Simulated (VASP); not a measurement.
# In2SiS (P4/mmm) in VASP: further runs, part 2 of 2

VASP 6.6.1.

## 3. Single point, PBE

This run uses another cell than the first one, of 24.01 Å³/atom.

The input, INCAR:

```
SYSTEM = In2SiS
PREC = Accurate
ENCUT = 500
EDIFF = 1E-6
ISMEAR = 0
SIGMA = 0.15
LREAL = .False.
LASPH = .True.
NELM = 120
ALGO = Normal
ISIF = 2
LWAVE = .False.
LCHARG = .True.
GGA = PE
LELF = .True.
LVHAR = .True.
NBANDS = 26
GGA_COMPAT = .False.
```

The input, KPOINTS:

```
regular mesh
0
Gamma
  3 3 4
  0 0 0
```

The input, POSCAR:

```
In2SiS
1.0
    5.1942663557      0.0000000000      0.0000000000
    0.0000000000      5.1942663557      0.0000000000
    0.0000000000      0.0000000000      3.5600430938
In Si S
2 1 1
Direct
    0.5000000000      0.0000000000      0.0000000000
    0.0000000000      0.5000000000      0.0000000000
    0.0000000000      0.0000000000      0.0000000000
    0.5000000000      0.5000000000      0.5000000000
```

Potentials or basis: VASP PAW PBE potentials, release 64 (In_d, Si, S).

The run is started by

```sh
cat potpaw_PBE.64/In_d/POTCAR potpaw_PBE.64/Si/POTCAR potpaw_PBE.64/S/POTCAR > POTCAR
mpirun -np 1 vasp_std > vasp.out
```

OUTCAR:

```text
SYSTEM = In2SiS
   PREC = Accurate
   ENCUT = 500
   EDIFF = 1E-6
   ISMEAR = 0
   LREAL = .False.
   LASPH = .True.
   NELM = 120
   ISIF = 2
   GGA = PE

 ion  position               nearest neighbor table
   1  0.500  0.000  0.000-   3 2.60   3 2.60   4 3.15   4 3.15   4 3.15   4 3.15   2 3.67   2 3.67
                             2 3.67   2 3.67
   2  0.000  0.500  0.000-   3 2.60   3 2.60   4 3.15   4 3.15   4 3.15   4 3.15   1 3.67   1 3.67
                             1 3.67   1 3.67
   3  0.000  0.000  0.000-   1 2.60   2 2.60   2 2.60   1 2.60
   4  0.500  0.500  0.500-   1 3.15   2 3.15   1 3.15   2 3.15   1 3.15   1 3.15   2 3.15   2 3.15

  LATTYP: Found a simple tetragonal cell.
 ALAT       =     5.1942663557
 C/A-ratio  =     0.6853793876

  Lattice vectors:

 A1 = (   5.1942663557,   0.0000000000,   0.0000000000)
 A2 = (   0.0000000000,   5.1942663557,   0.0000000000)
 A3 = (   0.0000000000,   0.0000000000,   3.5600430938)

Analysis of symmetry for initial positions (statically):
=====================================================================
 Subroutine PRICEL returns:
 Original cell was already a primitive cell.

 Routine SETGRP: Setting up the symmetry group for a
 simple tetragonal supercell.

 Subroutine GETGRP returns: Found 16 space group operations
 (whereof 16 operations were pure point group operations)
 out of a pool of 16 trial point group operations.

The static configuration has the point symmetry D_4h.

Analysis of symmetry for dynamics (positions and initial velocities):
=====================================================================
 Subroutine PRICEL returns:
 Original cell was already a primitive cell.

 Routine SETGRP: Setting up the symmetry group for a
 simple tetragonal supercell.

 Subroutine GETGRP returns: Found 16 space group operations
 (whereof 16 operations were pure point group operations)
[... 106 lines left out ...]
   EFERMI_NEDOS =   21; number of points for ismear=-14 and -15
   IALGO  =     38    algorithm
   IMIX   =      4    mixing-type and parameters
     AMIX     =   0.40;   BMIX     =  1.00
     AMIX_MAG =   1.60;   BMIX_MAG =  1.00
  volume/ion in A,a.u.               =      24.01       162.05
  Fermi-wavevector in a.u.,A,eV,Ry     =   1.180342  2.230522 18.955727  1.393207
  Thomas-Fermi vector in A             =   2.316636
   LORBIT       =      0    0 simple, 1 ext, 2 COOP (PROOUT), +10 PAW based schemes
   GGA     = PE    functional components
   LHFCALC =     F    Hartree Fock is set to
   AEXX    =    0.0000 exact exchange contribution
   IVDW    =     0    specifies the selected vdW correction
   LEPSILON=     F    determine dielectric tensor
   LRPA    =     F    only Hartree local field effects (RPA)
 non-spin polarized calculation
 Gauss-broadening in eV      SIGMA  =   0.15
  energy-cutoff  :      500.00
  volume of cell :       96.05
 maximum number of plane-waves:      2457
 NGX is ok and might be reduce to    40
   NGX = 19   NGY = 19   NGZ = 13

 number of electron      35.9999982 magnetization

 Free energy of the ion-electron system (eV)
  ---------------------------------------------------
  ext. energy  EPLUGINS =         0.00000000
  ---------------------------------------------------
  free energy    TOTEN  =       -13.97190412 eV

  energy without entropy =      -13.94609597  energy(sigma->0) =      -13.95900005

 E-fermi :   5.7172     XC(G=0):  -9.7875

 val. band max:        5.4938603761   @ k =   0.3333   0.3333   0.0000
 cond. band min:       5.7328952419   @ k =   0.3333   0.3333   0.2500
 fundamental gap:      0.2390348658
 Fermi energy:         5.7172115918

 k-point     1 :       0.0000    0.0000    0.0000
  band No.  band energies     occupation
      1      -8.8953      2.00000
      2      -8.6460      2.00000
      3      -8.6428      2.00000
      4      -8.6254      2.00000
      5      -8.5131      2.00000
      6      -8.5131      2.00000
[... 250 lines left out ...]
     25      13.0457      0.00000
     26      13.3746      0.00000

------------------------ aborting loop because EDIFF is reached ----------------------------------------

  FORCE on cell =-STRESS in cart. coord.  units (eV):
  Direction    XX          YY          ZZ          XY          YZ          ZX
  --------------------------------------------------------------------------------------
  -------------------------------------------------------------------------------------
  Total        0.0950568      0.0950568      0.0554355      0.0000000     -0.0000000      0.0000000
  in kB        1.5855877      1.5855877      0.9246865      0.0000000     -0.0000000      0.0000000
  external PRESSURE =       1.3652873 kB  Pullay stress =       0.0000000 kB

 VOLUME and BASIS-vectors are now :
 -----------------------------------------------------------------------------
  energy-cutoff  :      500.00
  volume of cell :       96.05
      direct lattice vectors                 reciprocal lattice vectors
     5.194266356  0.000000000  0.000000000     0.192519969  0.000000000  0.000000000
     0.000000000  5.194266356  0.000000000     0.000000000  0.192519969  0.000000000
     0.000000000  0.000000000  3.560043094     0.000000000  0.000000000  0.280895476

 POSITION                                       TOTAL-FORCE (eV/Angst)
 -----------------------------------------------------------------------------------
      2.59713      0.00000      0.00000         0.000000      0.000000      0.000000
      0.00000      2.59713      0.00000         0.000000      0.000000      0.000000
      0.00000      0.00000      0.00000         0.000000      0.000000      0.000000
      2.59713      2.59713      1.78002         0.000000      0.000000      0.000000
 -----------------------------------------------------------------------------------
    total drift:                               -0.000000      0.000000     -0.000000

  FREE ENERGIE OF THE ION-ELECTRON SYSTEM (eV)
  ---------------------------------------------------
  free  energy   TOTEN  =       -13.9719041215 eV

  energy  without entropy=      -13.9460959714  energy(sigma->0) =      -13.95900005
```

Run time: 20 s. Hardware: 1 thread of Intel Xeon 8259CL, shared host; peak memory 0.2 GiB.

What came out:

```
Free energy            : -13.9719 eV
Pressure               : 0.1 GPa
Band gap on the k mesh : zero (bands 18 and 19 overlap by 2.76 eV)
```

Caveat: the k points lie up to 0.44 Å⁻¹ apart, too coarse for converged energies and pressures of a metal; spin-orbit coupling is left out, which moves the levels of the heavy elements.

## 4. Single point, PBE

This run uses another cell than the first one, of 21.10 Å³/atom.

The input, INCAR:

```
SYSTEM = In2SiS
PREC     = Accurate       ! precision mode
ENCUT    = 500            ! plane-wave cutoff, eV
EDIFF    = 1E-6           ! SCF threshold, eV
ISMEAR   = 0              ! smearing method
SIGMA    = 0.15           ! smearing width, eV
LREAL    = .FALSE.        ! projectors in reciprocal space
LASPH    = .TRUE.         ! aspherical terms in the spheres
NELM     = 120            ! most SCF steps
ALGO     = Normal         ! electronic algorithm
ISIF     = 2              ! what is computed and relaxed
LWAVE    = .FALSE.        ! write WAVECAR
LCHARG   = .FALSE.        ! write CHGCAR
GGA      = PE             ! functional
NBANDS   = 26             ! bands
GGA_COMPAT= .FALSE.
```

The input, KPOINTS:

```
regular mesh
0
G
  4 4 2
  0 0 0
```

The input, POSCAR:

```
In2SiS
1.0
    3.5716299261      0.0000000000      0.0000000000
    0.0000000000      3.5716299261      0.0000000000
    0.0000000000      0.0000000000      6.6154099027
In Si S
2 1 1
Direct
    0.5000000000      0.5000000000      0.2450345227
    0.5000000000      0.5000000000      0.7549654773
    0.0000000000      0.0000000000      0.5000000000
    0.0000000000      0.0000000000      0.0000000000
```

The run is started by

```sh
cat potpaw_PBE.64/In_d/POTCAR potpaw_PBE.64/Si/POTCAR potpaw_PBE.64/S/POTCAR > POTCAR
mpirun -np 1 vasp_std > vasp.out
```

It took 21 s on 1 thread of Intel Xeon 8259CL, shared host; peak memory 0.19 GiB.

It converged, with:

```yaml
Free_energy: -14.1132 eV
Pressure: 0.0 GPa
Largest_force: 0.046 eV/Å
Band_gap_on_the_k_mesh: zero (bands 18 and 19 overlap by 3.30 eV)
```

Forces on the atoms (eV/Å):
```
In   0.000  0.000 -0.046
In   0.000  0.000  0.046
Si   0.000  0.000  0.000
S    0.000  0.000  0.000
```

Stress tensor (GPa, compression positive):
```
-0.14  0.00  0.00
 0.00 -0.14  0.00
 0.00  0.00  0.15
```

Levels at points of the mesh, in eV from the Fermi level:
| k point | band 16 | band 17 | band 18 | band 19 | band 20 | band 21 |
| --- | --- | --- | --- | --- | --- | --- |
| (0.00, 0.00, 0.00) | -2.07 | -0.50 | 1.27 | 1.27 | 2.55 | 3.41 |
| (0.50, 0.00, 0.00) | -3.54 | -1.21 | 1.13 | 2.50 | 2.66 | 2.82 |
| (0.50, 0.50, 0.00) | -3.02 | -2.01 | -2.01 | -0.86 | -0.46 | -0.05 |
| (0.00, 0.00, 0.50) | -1.94 | -0.02 | 0.72 | 0.72 | 0.73 | 4.64 |
| (0.50, 0.00, 0.50) | -1.97 | -1.21 | -0.46 | 0.77 | 2.43 | 4.29 |
| (0.50, 0.50, 0.50) | -3.43 | -3.36 | -3.36 | -1.93 | 0.37 | 2.57 |

Caveat: the k points lie up to 0.47 Å⁻¹ apart, too coarse for converged energies and pressures of a metal; spin-orbit coupling is left out, which moves the levels of the heavy elements.

## 5. Single point, PBE

This run uses another cell than the first one, of 21.21 Å³/atom.

The input, INCAR:

```
PREC     = Accurate       # precision mode
ENCUT    = 500            # plane-wave cutoff, eV
EDIFF    = 1E-6           # SCF threshold, eV
ISMEAR   = 0              # smearing method
SIGMA    = 0.15           # smearing width, eV
LREAL    = F              # projectors in reciprocal space
LASPH    = T              # aspherical terms in the spheres
NELM     = 120            # most SCF steps
ALGO     = Normal         # electronic algorithm
ISIF     = 2              # what is computed and relaxed
LWAVE    = F              # write WAVECAR
LCHARG   = T              # write CHGCAR
GGA      = PE             # functional
LELF     = T              # ELF
LVHAR    = T            
NBANDS   = 26             # bands
GGA_COMPAT= F
```

The input, KPOINTS:

```
regular mesh
0
Gamma
  4 4 2
```

The input, POSCAR:

```
In2SiS
1.0
    3.5733732292      0.0000000000      0.0000000000
    0.0000000000      3.5733732292      0.0000000000
    0.0000000000      0.0000000000      6.6434851388
In Si S
2 1 1
Direct
    0.0000000000      0.0000000000      0.7569750692
    0.0000000000      0.0000000000      0.2430249308
    0.5000000000      0.5000000000      0.5000000000
    0.5000000000      0.5000000000      0.0000000000
```

The run is started by

```sh
cat potpaw_PBE.64/In_d/POTCAR potpaw_PBE.64/Si/POTCAR potpaw_PBE.64/S/POTCAR > POTCAR
mpirun -np 1 vasp_std > vasp.out
```

It took 28 s on 1 thread of Intel Xeon 8259CL, shared host; peak memory 0.19 GiB.

It converged, with:

```yaml
Free_energy: -14.1126 eV
Pressure: -0.3 GPa
Largest_force: 0.059 eV/Å
Band_gap_on_the_k_mesh: zero (bands 18 and 19 overlap by 3.37 eV)
```

Forces on the atoms (eV/Å):
```
In   0.000  0.000 -0.059
In   0.000  0.000  0.059
Si   0.000  0.000  0.000
S    0.000  0.000  0.000
```

Stress tensor (GPa, compression positive):
```
-0.24  0.00  0.00
 0.00 -0.24  0.00
 0.00  0.00 -0.50
```

Levels at points of the mesh, in eV from the Fermi level:
```
           k point  band 15  band 16  band 17  band 18  band 19  band 20  band 21  band 22
(0.00, 0.00, 0.00)    -2.08    -2.08    -0.53     1.32     1.32     2.59     3.39     4.36
(0.50, 0.00, 0.00)    -4.54    -3.54    -1.23     1.11     2.54     2.62     2.79     4.24
(0.50, 0.50, 0.00)    -4.25    -3.00    -1.97    -1.97    -0.88    -0.43    -0.04    -0.04
(0.00, 0.00, 0.50)    -1.96    -1.96    -0.06     0.75     0.79     0.79     4.70     5.29
(0.50, 0.00, 0.50)    -2.72    -1.95    -1.22    -0.48     0.75     2.48     4.26     4.50
(0.50, 0.50, 0.50)    -3.46    -3.34    -3.28    -3.28    -1.94     0.38     2.58     2.58
```

Caveat: the k points lie up to 0.47 Å⁻¹ apart, too coarse for converged energies and pressures of a metal; spin-orbit coupling is left out, which moves the levels of the heavy elements.

## 6. Summary

| cell | k mesh | gap on the mesh (eV) | pressure (GPa) | largest force (eV/Å) |
| --- | --- | --- | --- | --- |
| a = 5.295, b = 5.295, c = 3.220 Å, 4 atoms, atomic positions A | 3 × 3 × 4 | none | -0.1 | - |
| a = 5.194, b = 5.194, c = 3.560 Å, 4 atoms, atomic positions B | 3 × 3 × 4 | none | 0.1 | - |
| a = 3.572, b = 3.572, c = 6.615 Å, 4 atoms, atomic positions C | 4 × 4 × 2 | none | 0.0 | 0.05 |
| a = 3.573, b = 3.573, c = 6.643 Å, 4 atoms, atomic positions D | 4 × 4 × 2 | none | -0.3 | 0.06 |

Alike in all rows: task single point; level PBE; potentials or basis VASP PAW PBE potentials, release 64 (In_d, Si, S); no spin polarisation; cutoff (eV) 500; smearing gaussian 0.15 eV.

Caveats: all runs use coarse meshes; spin-orbit coupling is left out, which moves the levels of the heavy elements.

Absolute energies hang on the potentials; compare differences alone.

The gap in the log of VASP goes by the Fermi energy; the results here count the filled bands.